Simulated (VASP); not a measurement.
# LiF (Fm-3m) in VASP: settings compared

The runs below take LiF through single point, vibrations by perturbation theory, elastic constants, with LDA, PBE.

Everything below comes from runs of VASP 6.6.1. Logs are shortened: lines on timing, memory, paths and dates and some standing lists are left out, and cuts for length are marked.

**1. The cell of the first run**

Symmetry: Fm-3m, No. 225, cubic system. Conventional cell: a = 4.067 Å, b = 4.067 Å, c = 4.067 Å, α = 90.00°, β = 90.00°, γ = 90.00°. Within 2.7 Å of Li (site symmetry m-3m) lie 6 F at 2.03 Å. F (site symmetry m-3m) has 6 Li at 2.03 Å within 2.7 Å.

**2. Single point, LDA**

POSCAR

```
LiF
1.0
    0.0000000000      2.0336720977      2.0336720977
    2.0336720977      0.0000000000      2.0336720977
    2.0336720977      2.0336720977      0.0000000000
Li F
1 1
Direct
    0.0000000000      0.0000000000      0.0000000000
    0.5000000000      0.5000000000      0.5000000000
```

INCAR.step1

```
PREC = Accurate ; ENCUT = 520
EDIFF = 1E-7 ; ISMEAR = 0
SIGMA = 0.02 ; LREAL = F
LASPH = T ; NELM = 100
ALGO = Normal ; ISIF = 2
LWAVE = F ; LCHARG = T
NBANDS = 12
```

KPOINTS.step1

```
regular mesh
0
Gamma
  10 10 10
```

INCAR.step2

```
PREC = Accurate ; ENCUT = 520
EDIFF = 1E-7 ; ISMEAR = -5
SIGMA = 0.02 ; LREAL = F
LASPH = T ; NELM = 100
ALGO = Normal ; ISIF = 2
LWAVE = F ; LCHARG = F
LORBIT = 11 ; NBANDS = 12
NEDOS = 2001 ; ICHARG = 11
```

KPOINTS.step2

```
regular mesh
0
Gamma
  15 15 15
```

Potentials or basis: VASP PAW LDA potentials, release 64 (Li_sv, F).

Command:

```sh
cat potpaw_LDA.64/Li_sv/POTCAR potpaw_LDA.64/F/POTCAR > POTCAR
cp INCAR.step1 INCAR
cp KPOINTS.step1 KPOINTS
mpirun -np 1 vasp_std > vasp.out
cp INCAR.step2 INCAR
cp KPOINTS.step2 KPOINTS
mpirun -np 1 vasp_std > vasp.out
```

OUTCAR:

```text
PREC = Accurate
   ENCUT = 520
   EDIFF = 1E-7
   ISMEAR = -5
   LREAL = F
   LASPH = T
   NELM = 100
   ISIF = 2
   LORBIT = 11
   ICHARG = 11

 ion  position               nearest neighbor table
   1  0.000  0.000  0.000-   2 2.03   2 2.03   2 2.03   2 2.03   2 2.03   2 2.03
   2  0.500  0.500  0.500-   1 2.03   1 2.03   1 2.03   1 2.03   1 2.03   1 2.03

  LATTYP: Found a face centered cubic cell.
 ALAT       =     4.0673441954

  Lattice vectors:

 A1 = (   0.0000000000,   2.0336720977,   2.0336720977)
 A2 = (   2.0336720977,   0.0000000000,   2.0336720977)
 A3 = (   2.0336720977,   2.0336720977,   0.0000000000)

Analysis of symmetry for initial positions (statically):
=====================================================================
 Subroutine PRICEL returns:
 Original cell was already a primitive cell.

 Routine SETGRP: Setting up the symmetry group for a
 face centered cubic supercell.

 Subroutine GETGRP returns: Found 48 space group operations
 (whereof 48 operations were pure point group operations)
 out of a pool of 48 trial point group operations.

The static configuration has the point symmetry O_h .

Analysis of symmetry for dynamics (positions and initial velocities):
=====================================================================
 Subroutine PRICEL returns:
 Original cell was already a primitive cell.

 Routine SETGRP: Setting up the symmetry group for a
 face centered cubic supercell.

 Subroutine GETGRP returns: Found 48 space group operations
 (whereof 48 operations were pure point group operations)
 out of a pool of 48 trial point group operations.

The dynamic configuration has the point symmetry O_h .

 Subroutine INISYM returns: Found 48 space group operations
 (whereof 48 operations are pure point group operations),
 and found     1 'primitive' translations

----------------------------------------------------------------------------------------

                                     Primitive cell

  volume of cell :      16.8218

  direct lattice vectors                    reciprocal lattice vectors
     0.000000000  2.033672098  2.033672098    -0.245860678  0.245860678  0.245860678
     2.033672098  0.000000000  2.033672098     0.245860678 -0.245860678  0.245860678
[... 101 lines left out ...]
   EFERMI =   0.00;   METHOD = LEGACY
   ISMEAR =    -5;   SIGMA  =   0.02  broadening in eV -4-tet -1-fermi 0-gaus
   EFERMI_NEDOS =   21; number of points for ismear=-14 and -15
   IALGO  =     38    algorithm
   IMIX   =      4    mixing-type and parameters
     AMIX     =   0.40;   BMIX     =  1.00
     AMIX_MAG =   1.60;   BMIX_MAG =  1.00
  volume/ion in A,a.u.               =       8.41        56.76
  Fermi-wavevector in a.u.,A,eV,Ry     =   1.376524  2.601254 25.780582  1.894819
  Thomas-Fermi vector in A             =   2.501761
   LORBIT       =     11    0 simple, 1 ext, 2 COOP (PROOUT), +10 PAW based schemes
   GGA     = CA    functional components
   LHFCALC =     F    Hartree Fock is set to
   AEXX    =    0.0000 exact exchange contribution
   IVDW    =     0    specifies the selected vdW correction
   LEPSILON=     F    determine dielectric tensor
   LRPA    =     F    only Hartree local field effects (RPA)
 non-spin polarized calculation
 Fermi weights with tetrahedron method with Bloechl corrections
  energy-cutoff  :      520.00
  volume of cell :       16.82
 maximum number of plane-waves:       465
 NGX is ok and might be reduce to    24

 number of electron       9.9999992 magnetization

 Free energy of the ion-electron system (eV)
  ---------------------------------------------------
  ext. energy  EPLUGINS =         0.00000000
  ---------------------------------------------------
  free energy    TOTEN  =       -10.45051008 eV

  energy without entropy =      -10.45051008  energy(sigma->0) =      -10.45051008

 E-fermi :  -1.4421     XC(G=0): -10.5251

 val. band max:       -1.4728495048   @ k =  -0.0667   0.0667   0.0000
 cond. band min:       7.1019030160   @ k =   0.0000   0.0000   0.0000
 fundamental gap:      8.5747525208
 Fermi energy:        -1.4420882961

 k-point     1 :       0.0000    0.0000    0.0000
  band No.  band energies     occupation
      1     -41.2883      2.00000
      2     -20.9639      2.00000
      3      -1.4744      2.00000
      4      -1.4744      2.00000
      5      -1.4744      2.00000
      6       7.1019      0.00000
      7      21.6109      0.00000
      8      21.6109      0.00000
      9      21.6109      0.00000
     10      22.1471      0.00000
     11      22.1471      0.00000
     12      22.1471      0.00000
[... 331 lines left out ...]
 k-point    24 :       0.2000    0.1333    0.0000
  band No.  band energies     occupation
      1     -41.2670      2.00000
      2     -20.8137      2.00000
      3      -2.2670      2.00000
      4      -1.7221      2.00000
      5      -1.6937      2.00000
      6       8.2238      0.00000
      7      17.4877      0.00000
      8      18.8771      0.00000
      9      18.9258      0.00000
     10      20.0785      0.00000
     11      26.8220      0.00000
     12      26.9364      0.00000

 [... further k-points ...]

------------------------ aborting loop because EDIFF is reached ----------------------------------------

  FORCE on cell =-STRESS in cart. coord.  units (eV):
  Direction    XX          YY          ZZ          XY          YZ          ZX
  --------------------------------------------------------------------------------------
  -------------------------------------------------------------------------------------
  Total       -0.8704405     -0.8704405     -0.8704405      0.0000000     -0.0000000      0.0000000
  in kB      -82.9042719    -82.9042719    -82.9042719      0.0000000     -0.0000000      0.0000000
  external PRESSURE =     -82.9042719 kB  Pullay stress =       0.0000000 kB

 VOLUME and BASIS-vectors are now :
 -----------------------------------------------------------------------------
  energy-cutoff  :      520.00
  volume of cell :       16.82
      direct lattice vectors                 reciprocal lattice vectors
     0.000000000  2.033672098  2.033672098    -0.245860678  0.245860678  0.245860678
     2.033672098  0.000000000  2.033672098     0.245860678 -0.245860678  0.245860678
     2.033672098  2.033672098  0.000000000     0.245860678  0.245860678 -0.245860678

 POSITION                                       TOTAL-FORCE (eV/Angst)
 -----------------------------------------------------------------------------------
      0.00000      0.00000      0.00000        -0.000000     -0.000000     -0.000000
      2.03367      2.03367      2.03367         0.000000      0.000000      0.000000
 -----------------------------------------------------------------------------------
    total drift:                               -0.000000     -0.000000      0.000000

  FREE ENERGIE OF THE ION-ELECTRON SYSTEM (eV)
  ---------------------------------------------------
  free  energy   TOTEN  =       -10.4505100794 eV

  energy  without entropy=      -10.4505100794  energy(sigma->0) =      -10.45051008

 total charge

# of ion       s       p       d       tot
------------------------------------------
    1        2.014   0.063   0.000   2.077
    2        1.719   4.374   0.000   6.093
--------------------------------------------------
tot          3.733   4.437   0.000   8.170
```

OSZICAR.step1:

```text
N       E                     dE             d eps       ncg     rms          rms(c)
DAV:   1     0.301393796608E+02    0.30139E+02   -0.52746E+03  1168   0.818E+02
DAV:   2    -0.985496199670E+01   -0.39994E+02   -0.39196E+02  1376   0.185E+02
DAV:   3    -0.109346099412E+02   -0.10796E+01   -0.10766E+01  1480   0.264E+01
DAV:   4    -0.109462072853E+02   -0.11597E-01   -0.11597E-01  1296   0.291E+00
DAV:   5    -0.109463287785E+02   -0.12149E-03   -0.12149E-03  1500   0.225E-01    0.424E+00
DAV:   6    -0.104682089785E+02    0.47812E+00   -0.23429E+00  1220   0.918E+00    0.138E+00
DAV:   7    -0.104564330804E+02    0.11776E-01   -0.15944E-02  1580   0.108E+00    0.799E-01
DAV:   8    -0.104505584247E+02    0.58747E-02   -0.98000E-03  1592   0.103E+00    0.995E-02
DAV:   9    -0.104505286953E+02    0.29729E-04   -0.64266E-04  1296   0.229E-01    0.372E-02
DAV:  10    -0.104505456094E+02   -0.16914E-04   -0.32731E-05  1296   0.404E-02    0.608E-03
DAV:  11    -0.104505452074E+02    0.40195E-06   -0.13402E-06  1428   0.118E-02    0.142E-03
DAV:  12    -0.104505452033E+02    0.41267E-08   -0.28410E-07  1372   0.419E-03
   1 F= -.10450545E+02 E0= -.10450545E+02  d E =-.135187E-80
```

It took 34 s on 1 thread of Intel Xeon 8259CL, shared host; peak memory 0.13 GiB.

Results:

| Item | Value |
| --- | --- |
| Valence electrons inside the program's atomic spheres | Li 2.08; F 6.09 |

Caveat: the cutoff is under 1.25 times the usual one of these potentials, so pressure, stress and relaxed cells hold a basis-set (Pulay) error.

**3. Vibrations by perturbation theory, PBE**

INCAR

```
SYSTEM = LiF
PREC     = Accurate       ! precision mode
ENCUT    = 520            ! plane-wave cutoff, eV
EDIFF    = 1E-8           ! SCF threshold, eV
ISMEAR   = 0              ! smearing method
SIGMA    = 0.01           ! smearing width, eV
LREAL    = .FALSE.        ! projectors in reciprocal space
LASPH    = .TRUE.         ! aspherical terms in the spheres
NELM     = 100            ! most SCF steps
ALGO     = Normal         ! electronic algorithm
ISIF     = 2              ! what is computed and relaxed
LWAVE    = .FALSE.        ! write WAVECAR
LCHARG   = .TRUE.         ! write CHGCAR
GGA      = PE             ! functional
NBANDS   = 12             ! bands
IBRION   = 8              ! ionic algorithm
NSW      = 1              ! ionic steps
LEPSILON = .TRUE.         ! dielectric tensor by DFPT
```

KPOINTS

```
regular mesh
0
G
  12 12 12
  0 0 0
```

POSCAR

```
LiF
1.0
    0.0000000000      2.0340060262      2.0340060262
    2.0340060262      0.0000000000      2.0340060262
    2.0340060262      2.0340060262      0.0000000000
Li F
1 1
Direct
    0.0000000000      0.0000000000      0.0000000000
    0.5000000000      0.5000000000      0.5000000000
```

Potentials or basis: VASP PAW PBE potentials, release 64 (Li_sv, F).

Command:

```sh
cat potpaw_PBE.64/Li_sv/POTCAR potpaw_PBE.64/F/POTCAR > POTCAR
mpirun -np 1 vasp_std > vasp.out
```

OUTCAR:

```text
SYSTEM = LiF
   PREC = Accurate
   ENCUT = 520
   EDIFF = 1E-8
   ISMEAR = 0
   LREAL = .FALSE.
   LASPH = .TRUE.
   NELM = 100
   ISIF = 2
   GGA = PE
   IBRION = 8
   NSW = 1
   LEPSILON = .TRUE.

 ion  position               nearest neighbor table
   1  0.000  0.000  0.000-   2 2.03   2 2.03   2 2.03   2 2.03   2 2.03   2 2.03
   2  0.500  0.500  0.500-   1 2.03   1 2.03   1 2.03   1 2.03   1 2.03   1 2.03

  LATTYP: Found a face centered cubic cell.
 ALAT       =     4.0680120524

  Lattice vectors:

 A1 = (   0.0000000000,   2.0340060262,   2.0340060262)
 A2 = (   2.0340060262,   0.0000000000,   2.0340060262)
 A3 = (   2.0340060262,   2.0340060262,   0.0000000000)

Analysis of symmetry for initial positions (statically):
=====================================================================
 Subroutine PRICEL returns:
 Original cell was already a primitive cell.
[... 663 lines left out ...]

 SECOND DERIVATIVES (NOT SYMMETRIZED)
 ------------------------------------
               1X          1Y          1Z          2X          2Y          2Z
  1X    -1.397450    0.000000    0.000000    1.397450    0.000000    0.000000
  1Y     0.000000   -1.397450    0.000000    0.000000    1.397450    0.000000
  1Z     0.000000    0.000000   -1.397450    0.000000    0.000000    1.397450
  2X     1.378261    0.000000    0.000000   -1.378261    0.000000    0.000000
  2Y     0.000000    1.378261    0.000000    0.000000   -1.378261    0.000000
  2Z     0.000000    0.000000    1.378261    0.000000    0.000000   -1.378261

 Eigenvectors and eigenvalues of the dynamical matrix
 ----------------------------------------------------

   1 f  =    8.151852 THz    51.219595 2PiTHz  271.916504 cm-1    33.713335 meV
             X         Y         Z           dx          dy          dz
      0.000000  0.000000  0.000000    -0.000000   -0.605465   -0.605465
      2.034006  2.034006  2.034006     0.000000    0.365256    0.365256
[... 21 lines left out ...]
   6 f/i=    0.024926 THz     0.156616 2PiTHz    0.831448 cm-1     0.103086 meV
             X         Y         Z           dx          dy          dz
      0.000000  0.000000  0.000000     0.286956   -0.383526   -0.193358
      2.034006  2.034006  2.034006     0.475672   -0.635751   -0.320520

--------------------------------------------------------------------------------------------------------

 MACROSCOPIC STATIC DIELECTRIC TENSOR IONIC CONTRIBUTION
 ------------------------------------------------------
           8.598367     0.000000     0.000000
           0.000000     8.598367     0.000000
           0.000000     0.000000     8.598367
 ------------------------------------------------------

 ELASTIC MODULI CONTR FROM IONIC RELAXATION (kBar)
 Direction    XX          YY          ZZ          XY          YZ          ZX
 --------------------------------------------------------------------------------
 XX           0.0000      0.0000      0.0000      0.0000      0.0000      0.0000
 YY           0.0000      0.0000      0.0000      0.0000      0.0000      0.0000
 ZZ           0.0000      0.0000      0.0000      0.0000      0.0000      0.0000
 XY           0.0000      0.0000      0.0000      0.0000      0.0000      0.0000
 YZ           0.0000      0.0000      0.0000      0.0000      0.0000      0.0000
 ZX           0.0000      0.0000      0.0000      0.0000      0.0000      0.0000
 --------------------------------------------------------------------------------

 PIEZOELECTRIC TENSOR IONIC CONTR  for field in x, y, z        (C/m^2)
          XX          YY          ZZ          XY          YZ          ZX
  --------------------------------------------------------------------------------
  x     0.00000     0.00000     0.00000     0.00000     0.00000     0.00000
  y     0.00000     0.00000     0.00000     0.00000     0.00000     0.00000
  z     0.00000     0.00000     0.00000     0.00000     0.00000     0.00000
```

OSZICAR:

```text
N       E                     dE             d eps       ncg     rms          rms(c)
DAV:   1     0.312054287927E+02    0.31205E+02   -0.53703E+03  1788   0.849E+02
DAV:   2    -0.908310871425E+01   -0.40289E+02   -0.39512E+02  2072   0.188E+02
DAV:   3    -0.101430023459E+02   -0.10599E+01   -0.10575E+01  2360   0.264E+01
DAV:   4    -0.101526407767E+02   -0.96384E-02   -0.96381E-02  1972   0.265E+00
[... 217 lines left out ...]
RMM:   9    -0.522842645165E+00    0.13245E-05   -0.16909E-08  8479   0.836E-04    0.157E-05
RMM:  10    -0.522841976481E+00    0.66868E-06    0.27256E-08  8610   0.342E-04    0.363E-06
RMM:  11    -0.522841988044E+00   -0.11563E-07    0.71319E-08  8886   0.141E-04    0.152E-06
RMM:  12    -0.522841957093E+00    0.30951E-07    0.12803E-07  8805   0.620E-05    0.320E-07
RMM:  13    -0.522841948097E+00    0.89963E-08    0.49521E-08  8528   0.282E-05    0.193E-07
 Linear response finished
```

stdout:

```text
POSCAR found type information on POSCAR LiF
 POSCAR found :  2 types and       2 ions
 scaLAPACK will be used
 LDA part: xc-table for (Slater+PW92), standard interpolation
 POSCAR, INCAR and KPOINTS ok, starting setup
 FFT: planning ... GRIDC
 FFT: planning ... GRID_SOFT
 FFT: planning ... GRID
 WAVECAR not read
 entering main loop
[... 23 lines left out ...]
  Direction:   3
 dielectric tensor                  component  3 :    -0.000     0.078     2.048
 Linear response DOF=           2
 Linear response progress:
 first order change of Fermi-energy  -0.17898E-05
 force on displaced ion       1 direction 1 :  -1.397   0.000   0.000
 Born effective charge ion    1 direction 1 :   1.053   0.000   0.000
 Linear response progress:
 first order change of Fermi-energy  -0.12622E-03
 force on displaced ion       2 direction 1 :  -1.378   0.000   0.000
 Born effective charge ion    2 direction 1 :  -1.054   0.000   0.000
 Born effective charges drift removed
 Linear response finished
```

Wall time 5.5 min (1 thread of Intel Xeon 8259CL, shared host); peak memory 0.21 GiB.

What came out:

```
Electronic dielectric tensor (diagonal)                 : 2.05
Born charges (mean of the diagonal)                     : Li +1.05; F -1.05 e
Highest phonon frequency at Γ, LO-TO splitting left out : 272 cm⁻¹
```

Phonon frequencies in cm⁻¹ (negative: imaginary):
```csv
q point,frequencies
"(0.000, 0.000, 0.000)",-1 -1 -1 272 272 272
```

Electronic dielectric tensor:
```
2.05 0.00 0.00
0.00 2.05 0.00
0.00 0.00 2.05
```

Born effective charge tensors (e):
atom 1, Li
```
1.05 0.00 0.00
0.00 1.05 0.00
0.00 0.00 1.05
```
atom 2, F
```
-1.05  0.00  0.00
 0.00 -1.05  0.00
 0.00  0.00 -1.05
```

Caveat: the cutoff is under 1.25 times the usual one of these potentials, so pressure, stress and relaxed cells hold a basis-set (Pulay) error.

**4. Elastic constants, PBE**

INCAR

```
SYSTEM = LiF
PREC = Accurate
ENCUT = 600
EDIFF = 1E-8
ISMEAR = 0
SIGMA = 0.01
LREAL = .False.
LASPH = .True.
NELM = 80
ALGO = Normal
ISIF = 3
LWAVE = .False.
LCHARG = .False.
GGA = PE
IBRION = 6
NFREE = 2
POTIM = 0.015
NSW = 1
```

KPOINTS

```
Automatic mesh
0
Gamma
  12 12 12
  0 0 0
```

POSCAR is that of step 3.

Command:

```sh
cat potpaw_PBE.64/Li_sv/POTCAR potpaw_PBE.64/F/POTCAR > POTCAR
mpirun -np 1 vasp_std > vasp.out
```

Run time: 8.2 min. Hardware: 1 thread of Intel Xeon 8259CL, shared host; peak memory 0.28 GiB.

Results (log left out):

* Elastic constants C11, C12, C44: 106, 43, 59 GPa
* Voigt bulk modulus: 64 GPa
* Highest phonon frequency at Γ, LO-TO splitting left out: 272 cm⁻¹

Phonon frequencies in cm⁻¹ (negative: imaginary):
| q point | frequencies |
| --- | --- |
| (0.000, 0.000, 0.000) | -1 -1 -1 272 272 272 |

Elastic tensor in Voigt notation (GPa, in the Cartesian axes of the cell as first typed):
```
106  43  43   0   0   0
 43 106  43   0   0   0
 43  43 106   0   0   0
  0   0   0  59   0   0
  0   0   0   0  59   0
  0   0   0   0   0  59
```

Clamped-ion elastic tensor (GPa):
```
106  43  43   0   0   0
 43 106  43   0   0   0
 43  43 106   0   0   0
  0   0   0  59   0   0
  0   0   0   0  59   0
  0   0   0   0   0  59
```

On the elastic constants: the cell is under a tension of 0.74 GPa (a pressure of −0.74 GPa), the mean of the first three numbers on OUTCAR's first "in kB" line. That line isn't among those quoted here. By the convention of its IBRION = 6 tables, VASP leaves the pressure out of the nine constants of the upper-left block (C11, C12, …, C33). The slopes of stress against strain, which give the moduli and decide stability, include it. So 0.74 GPa was taken from those nine, and the others, such as C44, are unchanged. That makes C11 106 GPa in place of 107, and the Voigt bulk modulus 64 GPa in place of 65.

Caveat: the cutoff is under 1.25 times the usual one of these potentials, so pressure, stress and relaxed cells hold a basis-set (Pulay) error.
